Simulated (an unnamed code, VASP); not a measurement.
**Ta3Ti2N5: VASP beside the unnamed code**

```
Ti Ta N
1.0
     3.12756    0.00000    0.00000
    -1.56378    2.70855    0.00000
     0.00000    0.00000   15.37310
Ti Ta N
2 3 5
Direct
  0.00000 0.00000 0.40000
  0.00000 0.00000 0.60000
  0.00000 0.00000 0.00000
  0.00000 0.00000 0.20000
  0.00000 0.00000 0.80000
  0.66667 0.33333 0.90000
  0.66667 0.33333 0.10000
  0.66667 0.33333 0.30000
  0.66667 0.33333 0.50000
  0.66667 0.33333 0.70000
```

Alike in both runs: task single point; functional PBE; k mesh 6 × 6 × 1; occupations gaussian, width 0.1 eV; collinear spin.

|  | VASP | unnamed code |
| --- | --- | --- |
| version | VASP 6.6.1 | unnamed code |
| potentials or method | VASP PAW PBE potentials, release 64 (Ti_sv, Ta_pv, N) | scalar-relativistic, plane waves, PAW |
| plane-wave cutoff (eV) | 600 | 420 |
| valence electrons in the cell | 82 | 88 |

```tsv
	VASP	unnamed code	unnamed code less VASP
gap on the k mesh at the Fermi level (eV)	none	none	-
rms of the force components (eV/Å)	0.334	0.336	+0.0016
net moment per atom (μB)	0.18	0.18	0.000
size of the moment on the site where the two differ most (μB)	0.67	0.58	-0.091
```

Site moments also hang on the region over which each program counts them. Atom by atom the forces differ by 0.002 eV/Å (rms over components). A gap of «none» marks a metal or a gap that the smearing closes. The functional is the same, so the differences come from potentials, cutoffs and numerics. VASP's potentials hold 82 valence electrons a cell and the unnamed code's 88, so a difference there can come from the potentials and not from the codes.

The k mesh is coarse, so the values compare programs but aren't converged. Spin-orbit coupling is off throughout.

Run times:

|  | VASP | unnamed code |
| --- | --- | --- |
| wall time | not given | 8.1 s |
| run on | 1 core | 1 thread |
| processor | virtual AMD Turin | Intel Xeon 6975P-C (Granite Rapids) |
| launch command | `mpirun -np 1 vasp_std > vasp.out` | `dft run input.yaml --threads 1 --pin off --max-ram 2560MiB --backend cpu --events-out ev --progress --plain --runs-dir out` |

Each run was timed once on a shared host, so it is rough. A run may also have computed things that aren't shown. The unnamed code was a development build. These times show the scale of the cost.
